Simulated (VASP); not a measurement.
Wanted: the native input for a VASP 6.6.1 run.

```
Task                   : relaxation of cell and atoms
Functional             : PBE
Potentials or basis    : VASP PAW PBE potentials, release 64 (B, P)
Cutoff                 : 500 eV
k mesh                 : 6 × 6 × 4
Occupations            : gaussian, width 0.2 eV
Spin                   : no spin polarisation
Dipole correction      : no
Further INCAR settings : ALGO = Normal; EDIFF = 1e-07; IBRION = 2; EDIFFG = -0.08; NSW = 36; ISIF = 3
```

The structure of BP2 lies in POSCAR:

```
BP2
1.0
    3.2324793000      0.0000000000      0.0000000000
    0.0000000000      3.2324793000      0.0000000000
    0.0000000000      0.0000000000      4.7930476800
B P
1 2
Direct
    0.0000000000      0.0000000000      0.5000000000
    0.5000000000      0.0000000000      0.7777620000
    0.0000000000      0.5000000000      0.2222380000
```

The cell was generated, and may not be a known phase.

The input as run:

INCAR

```
SYSTEM = BP2
ALGO = Normal
EDIFF = 1E-7
EDIFFG = -0.08
ENCUT = 500
GGA = PE
GGA_COMPAT = .False.
IBRION = 2
ISIF = 3
ISMEAR = 0
LASPH = .True.
LCHARG = .False.
LREAL = .False.
LWAVE = .False.
NELM = 120
NELMIN = 4
NSW = 36
PREC = Accurate
SIGMA = 0.2
```

KPOINTS

```
k-points
0
Gamma
  6 6 4
  0 0 0
```

Potentials or basis: VASP PAW PBE potentials, release 64 (B, P).

Command:

```sh
$ cat potpaw_PBE.64/B/POTCAR potpaw_PBE.64/P/POTCAR > POTCAR
$ mpirun -np 1 vasp_std > vasp.out
```

Results of the run:

```json
{
  "Relaxed volume": "14.11 Å³/atom",
  "Relaxed cell": "a = 3.113 Å, b = 3.113 Å, c = 4.370 Å, α = 90.00°, β = 90.00°, γ = 90.00°",
  "Space group after relaxing (to 0.1 Å)": "P-4m2 (No. 115)",
  "Energy gained by relaxing": "232.0 meV/atom",
  "Ionic steps": "5",
  "Pressure after relaxing": "0.2 GPa",
  "Largest force after relaxing": "0.005 eV/Å",
  "Band gap on the k mesh": "zero (an odd number of electrons rules out a gap without spin polarisation)"
}
```

Caveat: the volume moved by over 15 % at a fixed basis, so the end points are rough; an odd number of electrons without spin polarisation forces a metal; a magnetic or distorted state may lie lower.

Run time: 36 s on 1 thread of Intel Xeon 8481C (shared host), peak memory 0.15 GiB.
